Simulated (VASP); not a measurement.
# Pt (Fm-3m) in VASP: further runs, part 2 of 2

VASP 6.6.1. The steps go on from the part before.

## (4) Single point, r2SCAN

This run uses another cell than the first one, of 14.79 Å³/atom.

Contents of POSCAR:

```
Pt
1.0
    0.0000000000      1.9484508322      1.9484508322
    1.9484508322      0.0000000000      1.9484508322
    1.9484508322      1.9484508322      0.0000000000
Pt
1
Direct
    0.0000000000      0.0000000000      0.0000000000
```

Contents of INCAR.step1:

```
PREC = Accurate ; ENCUT = 550
ISMEAR = -1 ; SIGMA = 0.05
LREAL = F ; LASPH = T
NELM = 120 ; NBANDS = 11
GGA = PE ; ALGO = Normal
EDIFF = 1E-5 ; LWAVE = T
LCHARG = F ; GGA_COMPAT = F
```

Contents of INCAR.step2:

```
PREC = Accurate ; ENCUT = 550
EDIFF = 1E-6 ; ISMEAR = -1
SIGMA = 0.05 ; LREAL = F
LASPH = T ; NELM = 120
ALGO = Normal ; ISIF = 2
LWAVE = F ; LCHARG = F
METAGGA = R2SCAN ; LMIXTAU = T
NBANDS = 11 ; ISTART = 1
GGA_COMPAT = F
```

Contents of KPOINTS:

```
Automatic mesh
0
Gamma
  10 10 10
```

Potentials or basis: VASP PAW PBE potentials, release 64 (Pt).

On the command line:

```bash
> cat potpaw_PBE.64/Pt/POTCAR > POTCAR
> cp INCAR.step1 INCAR
> mpirun -np 1 vasp_std > vasp.out
> cp INCAR.step2 INCAR
> mpirun -np 1 vasp_std > vasp.out
```

OUTCAR:

```text
PREC = Accurate
   ENCUT = 550
   EDIFF = 1E-6
   ISMEAR = -1
   LREAL = F
   LASPH = T
   NELM = 120
   ISIF = 2
   METAGGA = R2SCAN
   ISTART = 1

 ion  position               nearest neighbor table
   1  0.000  0.000  0.000-

  LATTYP: Found a face centered cubic cell.
 ALAT       =     3.8969016644

  Lattice vectors:

 A1 = (   0.0000000000,   1.9484508322,   1.9484508322)
 A2 = (   1.9484508322,   0.0000000000,   1.9484508322)
 A3 = (   1.9484508322,   1.9484508322,   0.0000000000)

Analysis of symmetry for initial positions (statically):
=====================================================================
 Subroutine PRICEL returns:
 Original cell was already a primitive cell.

 Routine SETGRP: Setting up the symmetry group for a
 face centered cubic supercell.

 Subroutine GETGRP returns: Found 48 space group operations
 (whereof 48 operations were pure point group operations)
 out of a pool of 48 trial point group operations.

The static configuration has the point symmetry O_h .

Analysis of symmetry for dynamics (positions and initial velocities):
=====================================================================
 Subroutine PRICEL returns:
 Original cell was already a primitive cell.

 Routine SETGRP: Setting up the symmetry group for a
 face centered cubic supercell.

 Subroutine GETGRP returns: Found 48 space group operations
 (whereof 48 operations were pure point group operations)
 out of a pool of 48 trial point group operations.

The dynamic configuration has the point symmetry O_h .

 Subroutine INISYM returns: Found 48 space group operations
 (whereof 48 operations are pure point group operations),
 and found     1 'primitive' translations

----------------------------------------------------------------------------------------

                                     Primitive cell

  volume of cell :      14.7944

  direct lattice vectors                    reciprocal lattice vectors
     0.000000000  1.948450832  1.948450832    -0.256614122  0.256614122  0.256614122
     1.948450832  0.000000000  1.948450832     0.256614122 -0.256614122  0.256614122
     1.948450832  1.948450832  0.000000000     0.256614122  0.256614122 -0.256614122

  length of vectors
     2.755525593  2.755525593  2.755525593     0.444468698  0.444468698  0.444468698

  position of ions in fractional coordinates (direct lattice)
     0.000000000  0.000000000  0.000000000

  ion indices of the primitive-cell ions
   primitive index   ion index
                 1           1

----------------------------------------------------------------------------------------

 KPOINTS: Automatic mesh

Automatic generation of k-mesh.
 Grid dimensions read from file:
 generate k-points for:   10   10   10

 Generating k-lattice:

  Cartesian coordinates                     Fractional coordinates (reciprocal lattice)
    -0.025661412  0.025661412  0.025661412     0.100000000  0.000000000  0.000000000
     0.025661412 -0.025661412  0.025661412     0.000000000  0.100000000  0.000000000
     0.025661412  0.025661412 -0.025661412     0.000000000  0.000000000  0.100000000

  Length of vectors
     0.044446870  0.044446870  0.044446870

  Shift w.r.t. Gamma in fractional coordinates (k-lattice)
     0.000000000  0.000000000  0.000000000

 Subroutine IBZKPT returns following result:
 ===========================================

 Found     47 irreducible k-points:

 Following reciprocal coordinates:
            Coordinates               Weight
  0.000000  0.000000  0.000000      1.000000
  0.100000  0.000000  0.000000      8.000000
  0.200000  0.000000  0.000000      8.000000
  0.300000  0.000000  0.000000      8.000000
  0.400000  0.000000  0.000000      8.000000
  0.500000  0.000000  0.000000      4.000000
[... 16 lines left out ...]
  0.300000  0.300000  0.000000      6.000000
  0.400000  0.300000  0.000000     24.000000
 [... further k-points ...]
   k-points           NKPTS =     47   k-points in BZ     NKDIM =     47   number of bands    NBANDS=     11
   number of dos      NEDOS =    301   number of ions     NIONS =      1
   total plane-waves  NPLWV =  13824
   dimension x,y,z NGX =    24 NGY =   24 NGZ =   24
   dimension x,y,z NGXF=    48 NGYF=   48 NGZF=   48
   ions per type =               1
   NGX,Y,Z   is equivalent  to a cutoff of  14.48, 14.48, 14.48 a.u.
   NGXF,Y,Z  is equivalent  to a cutoff of  28.96, 28.96, 28.96 a.u.
 SYSTEM =  unknown system
   PREC   = accura    normal or accurate (medium, high low for compatibility)
   ISTART =      1    job   : 0-new  1-cont  2-samecut
   ICHARG =      0    charge: 1-file 2-atom 10-const
   ISPIN  =      1    spin polarized calculation?
   LNONCOLLINEAR =      F non collinear calculations
   LSORBIT =      F    spin-orbit coupling
   LASPH  =      T    aspherical Exc in radial PAW
   ENCUT  =  550.0 eV  40.42 Ry    6.36 a.u.   5.27  5.27  5.27*2*pi/ulx,y,z
   NELM   =    120;   NELMIN=  2; NELMDL=  0     # of ELM steps
   EDIFF  = 0.1E-05   stopping-criterion for ELM
   LREAL  =      F    real-space projection
   EDIFFG = 0.1E-04   stopping-criterion for IOM
   NSW    =      0    number of steps for IOM
   IBRION =     -1    ionic relax: 0-MD 1-quasi-New 2-CG
   NFREE  =      0    steps in history (QN), initial steepest desc. (CG)
   ISIF   =      2    stress and relaxation
   ISYM   =      2    0-nonsym 1-usesym 2-fastsym
   POTIM  = 0.5000    time-step for ionic-motion
   TEBEG  =    0.0;   TEEND  =   0.0 temperature during run
   PSTRESS=    0.0 pullay stress
   NELECT =      10.0000    total number of electrons
   NUPDOWN=      -1.0000    fix difference up-down
   EMIN   =  10.00;   EMAX   =-10.00  energy-range for DOS
   EFERMI =   0.00;   METHOD = LEGACY
   ISMEAR =    -1;   SIGMA  =   0.05  broadening in eV -4-tet -1-fermi 0-gaus
   EFERMI_NEDOS =   21; number of points for ismear=-14 and -15
   IALGO  =     38    algorithm
   IMIX   =      4    mixing-type and parameters
     AMIX     =   0.40;   BMIX     =  1.00
     AMIX_MAG =   1.60;   BMIX_MAG =  1.00
  volume/ion in A,a.u.               =      14.79        99.84
  Fermi-wavevector in a.u.,A,eV,Ry     =   1.436731  2.715027 28.085081  2.064195
  Thomas-Fermi vector in A             =   2.555887
   LORBIT       =      0    0 simple, 1 ext, 2 COOP (PROOUT), +10 PAW based schemes
   METAGGA = R2SCAN    functional components
   LHFCALC =     F    Hartree Fock is set to
   AEXX    =    0.0000 exact exchange contribution
   IVDW    =     0    specifies the selected vdW correction
   LEPSILON=     F    determine dielectric tensor
   LRPA    =     F    only Hartree local field effects (RPA)
 non-spin polarized calculation
  energy-cutoff  :      550.00
  volume of cell :       14.79
 maximum number of plane-waves:       444
 NGX is ok and might be reduce to    24

 number of electron       9.9999999 magnetization

 Free energy of the ion-electron system (eV)
  ---------------------------------------------------
  ext. energy  EPLUGINS =         0.00000000
  ---------------------------------------------------
  free energy    TOTEN  =       -51.47141033 eV

  energy without entropy =      -51.46075542  energy(sigma->0) =      -51.46608287

 E-fermi :  11.4015     XC(G=0): -14.7724

 val. band max:       11.3391988803   @ k =   0.5000   0.5000   0.0000
 cond. band min:      11.4224400516   @ k =   0.5000   0.0000   0.0000
 fundamental gap:      0.0832411713
 Fermi energy:        11.4015256111

 k-point     1 :       0.0000    0.0000    0.0000
  band No.  band energies     occupation
      1       0.6649      2.00000
      2       7.3502      2.00000
      3       7.3502      2.00000
      4       7.3502      2.00000
      5       9.5898      2.00000
      6       9.5898      2.00000
      7      26.8121      0.00000
      8      32.0981      0.00000
      9      32.0981      0.00000
     10      32.0981      0.00000
     11      38.0400      0.00000
[... 309 lines left out ...]
 k-point    24 :       0.4000    0.3000    0.0000
  band No.  band energies     occupation
      1       4.3955      2.00000
      2       5.0070      2.00000
      3       8.6223      2.00000
      4       9.9768      2.00000
      5      11.3003      1.76674
      6      11.6620      0.01088
      7      24.1698      0.00000
      8      26.5866      0.00000
      9      27.1389      0.00000
     10      32.5989      0.00000
     11      34.7369      0.00000

 [... further k-points ...]

------------------------ aborting loop because EDIFF is reached ----------------------------------------

  FORCE on cell =-STRESS in cart. coord.  units (eV):
  Direction    XX          YY          ZZ          XY          YZ          ZX
  --------------------------------------------------------------------------------------
  -------------------------------------------------------------------------------------
  Total        1.0092273      1.0092273      1.0092273      0.0000000      0.0000000      0.0000000
  in kB      109.2952373    109.2952373    109.2952373      0.0000000      0.0000000      0.0000000
  external PRESSURE =     109.2952373 kB  Pullay stress =       0.0000000 kB

 VOLUME and BASIS-vectors are now :
 -----------------------------------------------------------------------------
  energy-cutoff  :      550.00
  volume of cell :       14.79
      direct lattice vectors                 reciprocal lattice vectors
     0.000000000  1.948450832  1.948450832    -0.256614122  0.256614122  0.256614122
     1.948450832  0.000000000  1.948450832     0.256614122 -0.256614122  0.256614122
     1.948450832  1.948450832  0.000000000     0.256614122  0.256614122 -0.256614122

 POSITION                                       TOTAL-FORCE (eV/Angst)
 -----------------------------------------------------------------------------------
      0.00000      0.00000      0.00000         0.000000      0.000000      0.000000
 -----------------------------------------------------------------------------------
    total drift:                               -0.000000      0.000000      0.000000

  FREE ENERGIE OF THE ION-ELECTRON SYSTEM (eV)
  ---------------------------------------------------
  free  energy   TOTEN  =       -51.4714103254 eV

  energy  without entropy=      -51.4607554243  energy(sigma->0) =      -51.46608287
```

OUTCAR.step1:

```text
PREC = Accurate
   ENCUT = 550
   ISMEAR = -1
   LREAL = F
   LASPH = T
   NELM = 120
[... 552 lines left out ...]

 POSITION                                       TOTAL-FORCE (eV/Angst)
 -----------------------------------------------------------------------------------
      0.00000      0.00000      0.00000         0.000000     -0.000000     -0.000000
 -----------------------------------------------------------------------------------
    total drift:                               -0.000000      0.000000     -0.000000

  FREE ENERGIE OF THE ION-ELECTRON SYSTEM (eV)
  ---------------------------------------------------
  free  energy   TOTEN  =        -6.0503840733 eV

  energy  without entropy=       -6.0390770659  energy(sigma->0) =       -6.04473057
```

Wall time 53 s (1 thread of Intel Xeon 8259CL, shared host); peak memory 0.15 GiB.

What came out:

| Quantity | Value |
| --- | --- |
| Free energy | -51.4714 eV |
| Pressure | 10.9 GPa |
| Band gap on the k mesh | zero (bands 5 and 6 overlap by 2.43 eV) |

Levels at points of the mesh, in eV from the Fermi level:
```csv
k point,band 2,band 3,band 4,band 5,band 6,band 7,band 8,band 9
"(0.00, 0.00, 0.00)",-4.05,-4.05,-4.05,-1.81,-1.81,15.41,20.70,20.70
"(0.50, 0.00, 0.00)",-4.15,-4.15,-0.40,0.02,0.02,6.31,15.06,20.09
"(0.50, 0.50, 0.00)",-7.09,-0.06,0.53,0.53,1.90,9.56,12.08,12.08
```

Caveat: the cell stands under pressure; the PAW data sets were made with another functional, which shifts forces and pressure a little; spin-orbit coupling is left out, which moves the levels of the heavy elements.

## (5) Single point, r2SCAN

This run uses another cell than the first one, of 15.30 Å³/atom.

Contents of POSCAR:

```
Pt
1.0
    0.0000000000      1.9704896052      1.9704896052
    1.9704896052      0.0000000000      1.9704896052
    1.9704896052      1.9704896052      0.0000000000
Pt
1
Direct
    0.0000000000      0.0000000000      0.0000000000
```

Contents of INCAR.step1:

```
SYSTEM = Pt
  PREC = Accurate
  ENCUT = 550
  ISMEAR = -1
  SIGMA = 0.05
  LREAL = .FALSE.
  LASPH = .TRUE.
  NELM = 120
  NBANDS = 11
  GGA = PE
  ALGO = Normal
  EDIFF = 1E-5
  LWAVE = .TRUE.
  LCHARG = .FALSE.
  GGA_COMPAT = .FALSE.
```

Contents of INCAR.step2:

```
SYSTEM = Pt
  PREC = Accurate
  ENCUT = 550
  EDIFF = 1E-6
  ISMEAR = -1
  SIGMA = 0.05
  LREAL = .FALSE.
  LASPH = .TRUE.
  NELM = 120
  ALGO = Normal
  ISIF = 2
  LWAVE = .FALSE.
  LCHARG = .FALSE.
  METAGGA = R2SCAN
  LMIXTAU = .TRUE.
  NBANDS = 11
  ISTART = 1
  GGA_COMPAT = .FALSE.
```

Contents of KPOINTS:

```
Automatic mesh
0
G
  10 10 10
  0 0 0
```

On the command line:

```bash
> cat potpaw_PBE.64/Pt/POTCAR > POTCAR
> cp INCAR.step1 INCAR
> mpirun -np 1 vasp_std > vasp.out
> cp INCAR.step2 INCAR
> mpirun -np 1 vasp_std > vasp.out
```

Run time: 44 s. Hardware: 1 thread of Intel Xeon 8259CL, shared host; peak memory 0.15 GiB.

Results (log left out):

- Free energy: -51.4894 eV
- Pressure: 0.7 GPa
- Band gap on the k mesh: zero (bands 5 and 6 overlap by 2.30 eV)

Levels at points of the mesh, in eV from the Fermi level:
```
           k point  band 1  band 2  band 3  band 4  band 5  band 6  band 7  band 8  band 9  band 10
(0.00, 0.00, 0.00)  -10.34   -3.83   -3.83   -3.83   -1.72   -1.72   15.51   20.59   20.59    20.59
(0.50, 0.00, 0.00)   -7.43   -3.93   -3.93   -0.25    0.01    0.01    6.03   15.15   19.84    19.84
(0.50, 0.50, 0.00)   -7.15   -6.72   -0.07    0.50    0.50    1.97    9.17   11.97   11.97    21.09
```

Caveat: the PAW data sets were made with another functional, which shifts forces and pressure a little; spin-orbit coupling is left out, which moves the levels of the heavy elements.

## (6) The runs side by side

| cell | gap on the mesh (eV) | pressure (GPa) |
| --- | --- | --- |
| a = 2.729 Å, angles 60.0°, 1 atom | none | 21.1 |
| a = 2.707 Å, angles 60.0°, 1 atom | none | 31.3 |
| a = 2.756 Å, angles 60.0°, 1 atom | none | 10.9 |
| a = 2.787 Å, angles 60.0°, 1 atom | none | 0.7 |

Alike in all rows: task single point; level r2SCAN; potentials or basis VASP PAW PBE potentials, release 64 (Pt); no spin polarisation; k mesh 10 × 10 × 10; cutoff (eV) 550; smearing fermi-dirac 0.05 eV.

Caveats: the PAW data sets were made with another functional, which shifts forces and pressure a little; spin-orbit coupling is left out, which moves the levels of the heavy elements; the cell stands under pressure (at least some runs).

Total energies depend on the potentials used, so only differences within one code and one set of settings carry meaning.

The gap in the log of VASP goes by the Fermi energy; the results here count the filled bands.